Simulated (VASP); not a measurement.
# BaF2 (Fm-3m) in VASP: single point with PBE

Aim: the single point of BaF2 with PBE.

All numbers are computed with VASP 6.6.1; they aren't measurements. Logs are shortened: lines on timing, memory, paths and dates and some standing lists are left out, and cuts for length are marked.

## (1) The cell of the first run

Symmetry: Fm-3m, No. 225, cubic system. Conventional cell: a = 6.282 Å, b = 6.282 Å, c = 6.282 Å, α = 90.00°, β = 90.00°, γ = 90.00°. Within 3.6 Å of Ba (site symmetry m-3m) lie 8 F at 2.72 Å. F (site symmetry -43m) has 4 Ba at 2.72 Å and 6 F at 3.14 Å within 3.6 Å.

## (2) Single point, PBE (20.66 Å³/atom)

INCAR

```
PREC     = Accurate       # precision mode
ENCUT    = 600            # plane-wave cutoff, eV
EDIFF    = 1E-6           # SCF threshold, eV
ISMEAR   = -1             # smearing method
SIGMA    = 0.05           # smearing width, eV
LREAL    = F              # projectors in reciprocal space
LASPH    = T              # aspherical terms in the spheres
NELM     = 120            # most SCF steps
ALGO     = Normal         # electronic algorithm
ISIF     = 2              # what is computed and relaxed
LWAVE    = F              # write WAVECAR
LCHARG   = F              # write CHGCAR
GGA      = PE             # functional
NBANDS   = 19             # bands
GGA_COMPAT= F
```

KPOINTS

```
regular mesh
0
Gamma
  8 8 8
```

POSCAR

```
BaF2
1.0
    0.0000000000      3.1408448098      3.1408448098
    3.1408448098      0.0000000000      3.1408448098
    3.1408448098      3.1408448098      0.0000000000
Ba F
1 2
Direct
    0.0000000000      0.0000000000      0.0000000000
    0.7500000000      0.7500000000      0.7500000000
    0.2500000000      0.2500000000      0.2500000000
```

Potentials or basis: VASP PAW PBE potentials, release 64 (Ba_sv, F).

The run is started by

```bash
$ cat potpaw_PBE.64/Ba_sv/POTCAR potpaw_PBE.64/F/POTCAR > POTCAR
$ mpirun -np 1 vasp_std > vasp.out
```

OUTCAR:

```text
PREC = Accurate
   ENCUT = 600
   EDIFF = 1E-6
   ISMEAR = -1
   LREAL = F
   LASPH = T
   NELM = 120
   ISIF = 2
   GGA = PE

 ion  position               nearest neighbor table
   1  0.000  0.000  0.000-   2 2.72   2 2.72   2 2.72   3 2.72   3 2.72   3 2.72   3 2.72   2 2.72

   2  0.750  0.750  0.750-   1 2.72   1 2.72   1 2.72   1 2.72
   3  0.250  0.250  0.250-   1 2.72   1 2.72   1 2.72   1 2.72

  LATTYP: Found a face centered cubic cell.
 ALAT       =     6.2816896196

  Lattice vectors:

 A1 = (   0.0000000000,   3.1408448098,   3.1408448098)
 A2 = (   3.1408448098,   0.0000000000,   3.1408448098)
 A3 = (   3.1408448098,   3.1408448098,   0.0000000000)

Analysis of symmetry for initial positions (statically):
=====================================================================
 Subroutine PRICEL returns:
 Original cell was already a primitive cell.

 Routine SETGRP: Setting up the symmetry group for a
 face centered cubic supercell.

 Subroutine GETGRP returns: Found 48 space group operations
 (whereof 48 operations were pure point group operations)
 out of a pool of 48 trial point group operations.

The static configuration has the point symmetry O_h .

Analysis of symmetry for dynamics (positions and initial velocities):
=====================================================================
 Subroutine PRICEL returns:
 Original cell was already a primitive cell.

 Routine SETGRP: Setting up the symmetry group for a
 face centered cubic supercell.

 Subroutine GETGRP returns: Found 48 space group operations
 (whereof 48 operations were pure point group operations)
 out of a pool of 48 trial point group operations.

The dynamic configuration has the point symmetry O_h .

 Subroutine INISYM returns: Found 48 space group operations
 (whereof 48 operations are pure point group operations),
 and found     1 'primitive' translations

----------------------------------------------------------------------------------------

                                     Primitive cell

  volume of cell :      61.9683

  direct lattice vectors                    reciprocal lattice vectors
     0.000000000  3.140844810  3.140844810    -0.159192838  0.159192838  0.159192838
     3.140844810  0.000000000  3.140844810     0.159192838 -0.159192838  0.159192838
     3.140844810  3.140844810  0.000000000     0.159192838  0.159192838 -0.159192838

  length of vectors
     4.441825327  4.441825327  4.441825327     0.275730084  0.275730084  0.275730084

  position of ions in fractional coordinates (direct lattice)
     0.000000000  0.000000000  0.000000000
     0.750000000  0.750000000  0.750000000
     0.250000000  0.250000000  0.250000000

  ion indices of the primitive-cell ions
   primitive index   ion index
                 1           1
                 2           2
                 3           3

----------------------------------------------------------------------------------------

 KPOINTS: regular mesh

Automatic generation of k-mesh.
 Grid dimensions read from file:
 generate k-points for:    8    8    8

 Generating k-lattice:

  Cartesian coordinates                     Fractional coordinates (reciprocal lattice)
    -0.019899105  0.019899105  0.019899105     0.125000000  0.000000000  0.000000000
     0.019899105 -0.019899105  0.019899105     0.000000000  0.125000000  0.000000000
     0.019899105  0.019899105 -0.019899105     0.000000000  0.000000000  0.125000000

  Length of vectors
     0.034466261  0.034466261  0.034466261

  Shift w.r.t. Gamma in fractional coordinates (k-lattice)
     0.000000000  0.000000000  0.000000000

 Subroutine IBZKPT returns following result:
 ===========================================

 Found     29 irreducible k-points:

 Following reciprocal coordinates:
            Coordinates               Weight
  0.000000  0.000000  0.000000      1.000000
  0.125000  0.000000  0.000000      8.000000
  0.250000  0.000000  0.000000      8.000000
  0.375000  0.000000  0.000000      8.000000
  0.500000  0.000000  0.000000      4.000000
  0.125000  0.125000  0.000000      6.000000
[... 16 lines left out ...]
  0.500000  0.250000  0.125000     48.000000
 -0.375000  0.250000  0.125000     24.000000
 [... further k-points ...]
   k-points           NKPTS =     29   k-points in BZ     NKDIM =     29   number of bands    NBANDS=     19
   number of dos      NEDOS =    301   number of ions     NIONS =      3
   total plane-waves  NPLWV =  46656
   dimension x,y,z NGX =    36 NGY =   36 NGZ =   36
   dimension x,y,z NGXF=    72 NGYF=   72 NGZF=   72
   ions per type =               1   2
   NGX,Y,Z   is equivalent  to a cutoff of  13.47, 13.47, 13.47 a.u.
   NGXF,Y,Z  is equivalent  to a cutoff of  26.95, 26.95, 26.95 a.u.
 SYSTEM =  unknown system
   PREC   = accura    normal or accurate (medium, high low for compatibility)
   ISTART =      0    job   : 0-new  1-cont  2-samecut
   ICHARG =      2    charge: 1-file 2-atom 10-const
   ISPIN  =      1    spin polarized calculation?
   LNONCOLLINEAR =      F non collinear calculations
   LSORBIT =      F    spin-orbit coupling
   LASPH  =      T    aspherical Exc in radial PAW
   ENCUT  =  600.0 eV  44.10 Ry    6.64 a.u.   8.87  8.87  8.87*2*pi/ulx,y,z
   NELM   =    120;   NELMIN=  2; NELMDL= -5     # of ELM steps
   EDIFF  = 0.1E-05   stopping-criterion for ELM
   LREAL  =      F    real-space projection
   EDIFFG = 0.1E-04   stopping-criterion for IOM
   NSW    =      0    number of steps for IOM
   IBRION =     -1    ionic relax: 0-MD 1-quasi-New 2-CG
   NFREE  =      0    steps in history (QN), initial steepest desc. (CG)
   ISIF   =      2    stress and relaxation
   ISYM   =      2    0-nonsym 1-usesym 2-fastsym
   POTIM  = 0.5000    time-step for ionic-motion
   TEBEG  =    0.0;   TEEND  =   0.0 temperature during run
   PSTRESS=    0.0 pullay stress
   NELECT =      24.0000    total number of electrons
   NUPDOWN=      -1.0000    fix difference up-down
   EMIN   =  10.00;   EMAX   =-10.00  energy-range for DOS
   EFERMI =   0.00;   METHOD = LEGACY
   ISMEAR =    -1;   SIGMA  =   0.05  broadening in eV -4-tet -1-fermi 0-gaus
   EFERMI_NEDOS =   21; number of points for ismear=-14 and -15
   IALGO  =     38    algorithm
   IMIX   =      4    mixing-type and parameters
     AMIX     =   0.40;   BMIX     =  1.00
     AMIX_MAG =   1.60;   BMIX_MAG =  1.00
  volume/ion in A,a.u.               =      20.66       139.39
  Fermi-wavevector in a.u.,A,eV,Ry     =   1.193316  2.255040 19.374735  1.424003
  Thomas-Fermi vector in A             =   2.329333
   LORBIT       =      0    0 simple, 1 ext, 2 COOP (PROOUT), +10 PAW based schemes
   GGA     = PE    functional components
   LHFCALC =     F    Hartree Fock is set to
   AEXX    =    0.0000 exact exchange contribution
   IVDW    =     0    specifies the selected vdW correction
   LEPSILON=     F    determine dielectric tensor
   LRPA    =     F    only Hartree local field effects (RPA)
 non-spin polarized calculation
  energy-cutoff  :      600.00
  volume of cell :       61.97
 maximum number of plane-waves:      2120
   NGX = 17   NGY = 17   NGZ = 17

 number of electron      24.0000018 magnetization

 Free energy of the ion-electron system (eV)
  ---------------------------------------------------
  ext. energy  EPLUGINS =         0.00000000
  ---------------------------------------------------
  free energy    TOTEN  =       -17.13289488 eV

  energy without entropy =      -17.13289488  energy(sigma->0) =      -17.13289488

 E-fermi :  -1.0211     XC(G=0):  -8.5225

 val. band max:       -2.2279608256   @ k =  -0.2500   0.2500   0.0000
 cond. band min:       4.3666655422   @ k =   0.0000   0.0000   0.0000
 fundamental gap:      6.5946263678
 Fermi energy:        -1.0211452938

 k-point     1 :       0.0000    0.0000    0.0000
  band No.  band energies     occupation
      1     -25.4360      2.00000
      2     -21.1001      2.00000
      3     -21.0971      2.00000
      4     -10.3235      2.00000
      5     -10.3235      2.00000
      6     -10.3235      2.00000
[... 11 lines left out ...]
     18       8.8488      0.00000
     19      12.9559      0.00000

 k-point     2 :       0.1250    0.0000    0.0000
  band No.  band energies     occupation
      1     -25.4127      2.00000
      2     -21.1273      2.00000
      3     -21.1122      2.00000
      4     -10.3476      2.00000
      5     -10.3439      2.00000
      6     -10.3439      2.00000
[... 11 lines left out ...]
     18       8.8641      0.00000
     19      12.2888      0.00000

 k-point     3 :       0.2500    0.0000    0.0000
  band No.  band energies     occupation
      1     -25.3549      2.00000
      2     -21.2025      2.00000
      3     -21.1410      2.00000
      4     -10.4008      2.00000
      5     -10.3921      2.00000
      6     -10.3921      2.00000
[... 11 lines left out ...]
     18       8.9188      0.00000
     19      11.2677      0.00000

 k-point     4 :       0.3750    0.0000    0.0000
  band No.  band energies     occupation
      1     -25.2947      2.00000
      2     -21.2812      2.00000
      3     -21.1690      2.00000
      4     -10.4475      2.00000
      5     -10.4388      2.00000
      6     -10.4388      2.00000
[... 11 lines left out ...]
     18       9.0048      0.00000
     19      10.9758      0.00000

 k-point     5 :       0.5000    0.0000    0.0000
  band No.  band energies     occupation
      1     -25.2690      2.00000
      2     -21.3149      2.00000
      3     -21.1804      2.00000
      4     -10.4653      2.00000
      5     -10.4577      2.00000
      6     -10.4577      2.00000
[... 11 lines left out ...]
     18       9.0528      0.00000
     19      11.2407      0.00000
[... 334 lines left out ...]
      2     -21.3817      2.00000
      3     -21.2106      2.00000
      4     -10.6555      2.00000
      5     -10.6555      2.00000
      6     -10.1946      2.00000
[... 11 lines left out ...]
     18      10.2957      0.00000
     19      12.1927      0.00000

 k-point    22 :       0.3750    0.2500    0.1250
  band No.  band energies     occupation
      1     -25.3106      2.00000
      2     -21.2447      2.00000
      3     -21.1770      2.00000
      4     -10.4888      2.00000
      5     -10.4816      2.00000
      6     -10.3231      2.00000
[... 11 lines left out ...]
     18       9.2556      0.00000
     19      11.8520      0.00000

 k-point    23 :       0.5000    0.2500    0.1250
  band No.  band energies     occupation
      1     -25.2613      2.00000
      2     -21.2889      2.00000
      3     -21.2195      2.00000
      4     -10.5443      2.00000
      5     -10.4850      2.00000
      6     -10.3761      2.00000
[... 11 lines left out ...]
     18       9.7354      0.00000
     19      11.4737      0.00000

 k-point    24 :      -0.3750    0.2500    0.1250
  band No.  band energies     occupation
      1     -25.2404      2.00000
      2     -21.3062      2.00000
      3     -21.2387      2.00000
      4     -10.5666      2.00000
      5     -10.4431      2.00000
      6     -10.4410      2.00000
[... 11 lines left out ...]
     18      10.0734      0.00000
     19      11.2678      0.00000

 [... further k-points ...]
[... 5 lines left out ...]
  --------------------------------------------------------------------------------------
  -------------------------------------------------------------------------------------
  Total       -0.0203876     -0.0203876     -0.0203876     -0.0000000      0.0000000     -0.0000000
  in kB       -0.5271164     -0.5271164     -0.5271164     -0.0000000      0.0000000     -0.0000000
  external PRESSURE =      -0.5271164 kB  Pullay stress =       0.0000000 kB

 VOLUME and BASIS-vectors are now :
 -----------------------------------------------------------------------------
  energy-cutoff  :      600.00
  volume of cell :       61.97
      direct lattice vectors                 reciprocal lattice vectors
     0.000000000  3.140844810  3.140844810    -0.159192838  0.159192838  0.159192838
     3.140844810  0.000000000  3.140844810     0.159192838 -0.159192838  0.159192838
     3.140844810  3.140844810  0.000000000     0.159192838  0.159192838 -0.159192838

 POSITION                                       TOTAL-FORCE (eV/Angst)
 -----------------------------------------------------------------------------------
      0.00000      0.00000      0.00000        -0.000000      0.000000     -0.000000
      4.71127      4.71127      4.71127         0.000000      0.000000      0.000000
      1.57042      1.57042      1.57042        -0.000000     -0.000000     -0.000000
 -----------------------------------------------------------------------------------
    total drift:                                0.000000      0.000000      0.000000

  FREE ENERGIE OF THE ION-ELECTRON SYSTEM (eV)
  ---------------------------------------------------
  free  energy   TOTEN  =       -17.1328948841 eV

  energy  without entropy=      -17.1328948841  energy(sigma->0) =      -17.13289488
```

Run time: 27 s. Hardware: 1 thread of Intel Xeon Platinum 8259CL at 2.50GHz (Skylake/Cascade Lake), shared host; peak memory 0.22 GiB.

What came out:

* Free energy: -17.1329 eV
* Pressure: -0.1 GPa
* Band gap on the k mesh: 6.59 eV (least direct gap 6.65 eV)

Levels at points of the mesh, in eV from the valence-band top:
```csv
k point,band 9,band 10,band 11,band 12,band 13,band 14,band 15,band 16
"(0.00, 0.00, 0.00)",-1.38,-0.06,-0.06,-0.06,6.59,9.03,9.03,11.08
"(0.50, 0.00, 0.00)",-0.62,-0.34,-0.17,-0.17,8.87,9.02,9.02,9.63
"(0.50, 0.50, 0.00)",-0.35,-0.31,-0.31,-0.09,7.17,8.80,10.43,11.63
```

Caveat: spin-orbit coupling is left out, which moves the levels of the heavy elements. A k mesh can miss the band edges.
